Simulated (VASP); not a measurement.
# Fe7Co in VASP: further runs

Fe7Co is run at these levels: PBEsol; tasks: single point.

Program: VASP 6.6.1. These are calculated values, not measurements. Logs are shortened: lines on timing, memory, paths and dates and some standing lists are left out, and cuts for length are marked.

### 1 The cell of the first run

The cell holds a disordered packing, 24 atoms: a = 6.576 Å, b = 6.304 Å, c = 6.604 Å, α = 93.62°, β = 88.42°, γ = 94.03°.

### 2 Single point, PBEsol

INCAR

```
PREC     = Accurate       # precision mode
ENCUT    = 400            # plane-wave cutoff, eV
EDIFF    = 1E-6           # SCF threshold, eV
ISMEAR   = -1             # smearing method
SIGMA    = 0.05           # smearing width, eV
LREAL    = Auto         
LASPH    = True           # aspherical terms in the spheres
NELM     = 120            # most SCF steps
ALGO     = Normal         # electronic algorithm
ISIF     = 2              # what is computed and relaxed
LWAVE    = False          # write WAVECAR
LCHARG   = True           # write CHGCAR
GGA      = PS             # functional
LELF     = True           # ELF
LVHAR    = True         
ISYM     = -1           
NBANDS   = 116            # bands
GGA_COMPAT= False
```

KPOINTS

```
explicit points
1
Reciprocal
  0.25000000   0.25000000   0.25000000 1
```

POSCAR

```
Fe7Co
1.0
    6.5711100000     -0.2250530000      0.0875820000
   -0.2250530000      6.2965610000     -0.2020190000
    0.0875820000     -0.2020190000      6.5998730000
Fe Co
21 3
Direct
    0.9483636860      0.2889652407      0.8974263415
    0.7193183860      0.2044814259      0.6137096563
    0.8053185848      0.5527307876      0.4564261628
    0.3260844619      0.4622879462      0.9093697438
    0.4025390228      0.8706204625      0.0893739474
    0.4073926161      0.3446328605      0.5773214311
    0.0687230551      0.0497036547      0.1443812904
    0.3728005748     -0.0007826408      0.4857422668
    0.8803356759      0.8952626175      0.6947885966
    0.2176330857      0.0831957558      0.8202999334
    0.0655756901      0.7952916958      0.3698101135
    0.7339391081      0.5365759369      0.7785550842
    0.5589893489      0.1870005678      0.9397197889
    0.0276521715      0.4352862980      0.2234023700
    0.6719879033      0.8559702353      0.3646781092
    0.0570482603      0.1890845611      0.5201371713
    0.3439424809      0.2636231069      0.2093500445
    0.5137982852      0.8187117237      0.7439026239
    0.6539364817      0.5471826235      0.1260594289
    0.7518589828      0.9145824653      0.0274536679
    0.7353740482      0.2237897355      0.2671757848
    0.0219085117      0.6773834551      0.9698675318
    0.1032201051      0.5704894377      0.6394772267
    0.3628532981      0.6379191820      0.3635985689
```

Potentials or basis: VASP PAW PBE potentials, release 64 (Fe, Co).

Started as:

```console
$ cat potpaw_PBE.64/Fe/POTCAR potpaw_PBE.64/Co/POTCAR > POTCAR
$ mpirun -np 1 vasp_std > vasp.out
```

OUTCAR:

```text
PREC = Accurate
   ENCUT = 400
   EDIFF = 1E-6
   ISMEAR = -1
   LREAL = Auto
   LASPH = True
   NELM = 120
   ISIF = 2
   GGA = PS
   ISYM = -1

 ion  position               nearest neighbor table
   1  0.948  0.289  0.897-  10 2.29  14 2.35  12 2.36   2 2.45   7 2.47  22 2.48  13 2.61  16 2.62
                             4 2.64  23 2.67   9 2.76  20 2.78  21 2.82  19 2.94
   2  0.719  0.204  0.614-  12 2.29  16 2.30  21 2.30   6 2.31  13 2.38   9 2.38   1 2.45   3 2.51
                            15 2.67   8 2.67  18 2.87
   3  0.805  0.553  0.456-  12 2.17  14 2.22  15 2.28  11 2.30  23 2.32  21 2.38  19 2.42   2 2.51
                             9 2.62   6 2.96  16 2.98  24 3.08
   4  0.326  0.462  0.909-   6 2.33  13 2.41  17 2.42  10 2.48  23 2.50  22 2.50  19 2.63   1 2.64
                            18 2.76   5 2.79  12 2.81  14 2.82
   5  0.403  0.871  0.089-  20 2.32  18 2.39  24 2.40  13 2.43   7 2.55  15 2.58  17 2.60  10 2.66
                             8 2.70  19 2.74   4 2.79  22 2.82  11 2.88
   6  0.407  0.345  0.577-   8 2.22   2 2.31   4 2.33  24 2.43  16 2.47  17 2.49  23 2.55  10 2.60
                            12 2.73  13 2.88   3 2.96  21 3.04
   7  0.069  0.050  0.144-  17 2.21  11 2.25  20 2.33  10 2.34   1 2.47  14 2.49   5 2.55  22 2.55
                            16 2.58  21 2.61   8 3.10
   8  0.373  0.999  0.486-   6 2.22  15 2.32  18 2.35  24 2.36  11 2.43  10 2.45  16 2.47  17 2.57
                             2 2.67   5 2.70  21 3.06   7 3.10
   9  0.880  0.895  0.695-  20 2.33   2 2.38  18 2.44  16 2.45  12 2.48  11 2.51  10 2.57  22 2.58
                            15 2.60  23 2.60   3 2.62   1 2.76
  10  0.218  0.083  0.820-   1 2.29   7 2.34  16 2.42  13 2.43   8 2.45   4 2.48   9 2.57   6 2.60
[... 15 lines left out ...]
  18  0.514  0.819  0.744-   8 2.35   5 2.39  12 2.40   9 2.44  20 2.49  13 2.59  10 2.67  15 2.70
                             4 2.76  24 2.87   2 2.87  23 3.10
  19  0.654  0.547  0.126-  12 2.34  21 2.39   3 2.42  15 2.42  20 2.48  24 2.52  13 2.56   4 2.63
                            17 2.68  22 2.70  14 2.71   5 2.74   1 2.94
  20  0.752  0.915  0.027-  13 2.32  15 2.32   5 2.32   7 2.33   9 2.33  22 2.41  21 2.44  19 2.48
                            18 2.49   1 2.78  12 2.81
  21  0.735  0.224  0.267-  14 2.28   2 2.30   3 2.38  19 2.39  20 2.44  15 2.45  13 2.47   7 2.61
                            17 2.64  16 2.76   1 2.82   6 3.04   8 3.06
  22  0.022  0.677  0.970-  23 2.30  14 2.34  12 2.39  20 2.41   1 2.48   4 2.50   7 2.55   9 2.58
                            19 2.70  11 2.72   5 2.82  10 2.99
  23  0.103  0.570  0.639-  22 2.30   3 2.32  11 2.37  16 2.48   4 2.50  24 2.50   6 2.55  12 2.57
                             9 2.60   1 2.67  14 2.87  18 3.10
  24  0.363  0.638  0.364-  11 2.25   8 2.36  15 2.37   5 2.40   6 2.43  23 2.50  17 2.51  19 2.52
                            14 2.63  18 2.87   3 3.08

IMPORTANT INFORMATION: All symmetrisations will be switched off!
NOSYMM: (Re-)initialisation of all symmetry stuff for point group C_1.

----------------------------------------------------------------------------------------

                                     Primitive cell

  volume of cell :     272.4296

[... 109 lines left out ...]
     AMIX     =   0.40;   BMIX     =  1.00
     AMIX_MAG =   1.60;   BMIX_MAG =  1.00
  volume/ion in A,a.u.               =      11.35        76.60
  Fermi-wavevector in a.u.,A,eV,Ry     =   1.464429  2.767369 29.178401  2.144552
  Thomas-Fermi vector in A             =   2.580406
   LORBIT       =      0    0 simple, 1 ext, 2 COOP (PROOUT), +10 PAW based schemes
   GGA     = PS    functional components
   LHFCALC =     F    Hartree Fock is set to
   AEXX    =    0.0000 exact exchange contribution
   IVDW    =     0    specifies the selected vdW correction
   LEPSILON=     F    determine dielectric tensor
   LRPA    =     F    only Hartree local field effects (RPA)
 non-spin polarized calculation
  energy-cutoff  :      400.00
  volume of cell :      272.43
 maximum number of plane-waves:      4922
 NGX is ok and might be reduce to    42
   NGX = 21   NGY = 21   NGZ = 21

 number of electron     195.0000025 magnetization

 Free energy of the ion-electron system (eV)
  ---------------------------------------------------
  ext. energy  EPLUGINS =         0.00000000
  ---------------------------------------------------
  free energy    TOTEN  =      -200.56861428 eV

  energy without entropy =     -200.12813310  energy(sigma->0) =     -200.34837369

 E-fermi :   6.1330     XC(G=0): -13.2788

 val. band max:        6.1258441906   @ k =   0.2500   0.2500   0.2500
 cond. band min:       6.1808990353   @ k =   0.2500   0.2500   0.2500
 fundamental gap:      0.0550548447
 Fermi energy:         6.1329956744

 k-point     1 :       0.2500    0.2500    0.2500
  band No.  band energies     occupation
      1      -1.5147      2.00000
      2       0.0208      2.00000
      3       0.0707      2.00000
      4       0.1367      2.00000
      5       1.1563      2.00000
      6       1.4102      2.00000
[... 101 lines left out ...]
    108       6.5119      0.00102
    109       6.5477      0.00050
 [bands above 109 left out]

------------------------ aborting loop because EDIFF is reached ----------------------------------------

  FORCE on cell =-STRESS in cart. coord.  units (eV):
  Direction    XX          YY          ZZ          XY          YZ          ZX
  --------------------------------------------------------------------------------------
  -------------------------------------------------------------------------------------
  Total      -40.5662614    -39.2819076    -31.3595538     -6.6993611     -1.6431418     -0.1587561
  in kB     -238.5730223   -231.0196480   -184.4277308    -39.3994114     -9.6634321     -0.9336556
  external PRESSURE =    -218.0068004 kB  Pullay stress =       0.0000000 kB

 VOLUME and BASIS-vectors are now :
 -----------------------------------------------------------------------------
  energy-cutoff  :      400.00
  volume of cell :      272.43
      direct lattice vectors                 reciprocal lattice vectors
     6.571110000 -0.225053000  0.087582000     0.152390551  0.005387183 -0.001857362
    -0.225053000  6.296561000 -0.202019000     0.005387183  0.159163419  0.004800428
     0.087582000 -0.202019000  6.599873000    -0.001857362  0.004800428  0.151689654

 POSITION                                       TOTAL-FORCE (eV/Angst)
 -----------------------------------------------------------------------------------
      6.24537      1.42476      5.94758        -0.171247     -0.428807     -0.228978
      4.73445      1.00166      4.07210        -0.381787     -1.325829     -0.124411
      5.20742      3.20686      2.97122        -1.267650      0.026963     -0.114140
      2.11834      2.65373      5.93689         0.172801      0.745550      0.151894
      2.45702      5.37327      0.44923        -0.617314     -0.112349      0.315877
      2.65002      1.96169      3.77631         0.402864      0.888099      0.243176
[... 16 lines left out ...]
      0.60589      3.43971      4.11426         0.599282     -0.247215      0.023493
      2.27263      3.86158      2.30261         0.637450     -1.356459      0.410860
 -----------------------------------------------------------------------------------
    total drift:                                0.000488      0.007262     -0.005696

  FREE ENERGIE OF THE ION-ELECTRON SYSTEM (eV)
  ---------------------------------------------------
  free  energy   TOTEN  =      -200.5686142810 eV

  energy  without entropy=     -200.1281331012  energy(sigma->0) =     -200.34837369
```

stdout:

```text
POSCAR found type information on POSCAR FeCo
 POSCAR found :  2 types and      24 ions
 scaLAPACK will be used
 -----------------------------------------------------------------------------
|                                                                             |
|                                                                             |
|     You enforced a specific xc type in the INCAR file but a different       |
|     I HOPE YOU KNOW WHAT YOU ARE DOING!                                     |
|                                                                             |
 -----------------------------------------------------------------------------

 LDA part: xc-table for (Slater+PW92), standard interpolation
 POSCAR, INCAR and KPOINTS ok, starting setup
 FFT: planning ... GRIDC
 FFT: planning ... GRID_SOFT
 FFT: planning ... GRID
 WAVECAR not read
 entering main loop
```

Run time: 2.7 min. Hardware: 1 thread of Intel Xeon 6975P-C (Granite Rapids), shared host; peak memory 0.3 GiB.

Results:

```
Free energy            : -200.5686 eV
Pressure               : -21.8 GPa
Largest force          : 1.554 eV/Å
Band gap on the k mesh : zero (an odd number of electrons rules out a gap without spin polarisation)
```

Forces on the atoms (eV/Å):
```
Fe  -0.171 -0.429 -0.229
Fe  -0.382 -1.326 -0.124
Fe  -1.268  0.027 -0.114
Fe   0.173  0.746  0.152
Fe  -0.617 -0.112  0.316
Fe   0.403  0.888  0.243
Fe  -0.541 -0.041  0.416
Fe  -0.209 -0.145  0.085
Fe   0.053 -0.557 -0.944
Fe   0.759 -0.338  0.108
Fe   0.079  1.222 -0.683
Fe  -0.676  0.413  1.131
Fe   0.310 -0.127 -0.247
Fe   1.281 -0.061 -0.101
Fe   0.143  0.561  0.217
Fe   0.103  0.227 -0.801
Fe   0.403  0.017  0.672
Fe  -0.238  0.365 -0.496
Fe  -0.431  0.237 -0.182
Fe  -0.182 -0.219 -0.473
Fe  -0.275 -0.642 -0.331
Co   0.047  0.898  0.951
Co   0.599 -0.247  0.023
Co   0.637 -1.356  0.411
```

Stress tensor (GPa, compression positive):
```
-23.86  -3.94  -0.09
 -3.94 -23.10  -0.97
 -0.09  -0.97 -18.44
```

Caveat: the atoms stand as in a frame of molecular dynamics; the PAW data sets were made with another functional, which shifts forces and pressure a little; the run has no spin polarisation. Spin polarisation is off, so any magnetic state and its effect on volume and gap are missing.

### 3 Single point, PBEsol

INCAR

```
ALGO = Normal
EDIFF = 1E-6
ENCUT = 400
GGA = PS
GGA_COMPAT = F
ISIF = 2
ISMEAR = -1
ISYM = -1
LASPH = T
LCHARG = F
LREAL = Auto
LWAVE = F
NBANDS = 116
NELM = 120
PREC = Accurate
SIGMA = 0.05
```

KPOINTS is that of step 2.

POSCAR

```
Fe7Co
1.0
    6.5711100000     -0.2250530000      0.0875820000
   -0.2250530000      6.2965610000     -0.2020190000
    0.0875820000     -0.2020190000      6.5998730000
Fe Co
21 3
Direct
    0.9597876127      0.2846591369      0.9046997473
    0.7243384261      0.1938542449      0.6092919110
    0.8100887312      0.5455015716      0.4623279101
    0.3214171090      0.4649866136      0.9098039883
    0.3944337277      0.8805421943      0.1010852722
    0.4095724194      0.3387243223      0.5787319812
    0.0617504707      0.0583704542      0.1453872993
    0.3575650958     -0.0119973862      0.4823636809
    0.8716358449      0.8860793409      0.7009407987
    0.2151640652      0.0842035708      0.8194209528
    0.0726091362      0.8037141947      0.3511528608
    0.7346653475      0.5480266299      0.7862600282
    0.5596296481      0.1926451507      0.9462605564
    0.0320215327      0.4471002943      0.2258140792
    0.6726439714      0.8564965931      0.3540978866
    0.0404605877      0.1966925994      0.5196648516
    0.3429937900      0.2532891824      0.2167519201
    0.5148524567      0.8271639163      0.7446575138
    0.6607787958      0.5694899653      0.1223798496
    0.7457263500      0.9196173836      0.0158796963
    0.7407220900      0.2216601449      0.2636380486
    0.0210343408      0.6816780500      0.9629915134
    0.1023993869      0.5715097634      0.6398843565
    0.3608082840      0.6293818777      0.3672941565
```

Potentials or basis: VASP PAW PBE potentials, release 64 (Fe, Co).

Started as:

```console
$ cat potpaw_PBE.64/Fe/POTCAR potpaw_PBE.64/Co/POTCAR > POTCAR
$ mpirun -np 1 vasp_std > vasp.out
```

Run time: 2.7 min. Hardware: 1 thread of Intel Xeon 6975P-C (Granite Rapids), shared host; peak memory 0.3 GiB.

Results (log left out):

```yaml
Free_energy: -200.4679 eV
Pressure: -20.9 GPa
Largest_force: 1.976 eV/Å
Band_gap_on_the_k_mesh: zero (an odd number of electrons rules out a gap without spin polarisation)
```

Forces in eV/Å, atoms in the order of the input:
```
Fe  -1.179  0.409 -0.477
Fe  -1.213 -0.610  0.773
Fe  -1.598  0.534 -0.600
Fe   0.334  0.632  0.405
Fe  -0.147 -0.348 -0.169
Fe   0.561  0.497  0.303
Fe  -0.419 -0.108  0.212
Fe  -0.079  0.296  0.046
Fe   0.961 -0.394 -1.681
Fe   0.961 -0.508 -0.010
Fe  -0.336  0.531  0.103
Fe  -0.809 -0.577  0.504
Fe  -0.037  0.051 -0.624
Fe   1.457 -0.634 -0.269
Fe   0.163  0.636  0.966
Fe   0.845  0.159 -0.907
Fe   0.479  0.407  0.735
Fe  -0.700  0.187 -0.646
Fe  -0.727 -0.897  0.246
Fe  -0.266  0.045  0.322
Fe  -0.248 -0.143 -0.570
Co   0.414  0.872  1.396
Co   0.738 -0.046 -0.370
Co   0.844 -0.990  0.311
```

Stress tensor (GPa, compression positive):
```
-22.43  -3.59   0.29
 -3.59 -22.97  -0.15
  0.29  -0.15 -17.32
```

Levels at points of the mesh, in eV from the Fermi level:
| k point | band 95 | band 96 | band 97 | band 98 | band 99 | band 100 | band 101 | band 102 |
| --- | --- | --- | --- | --- | --- | --- | --- | --- |
| (0.25, 0.25, 0.25) | -0.10 | -0.08 | -0.04 | -0.01 | 0.03 | 0.09 | 0.13 | 0.18 |

Caveat: the atoms stand as in a frame of molecular dynamics; the PAW data sets were made with another functional, which shifts forces and pressure a little; the run has no spin polarisation.
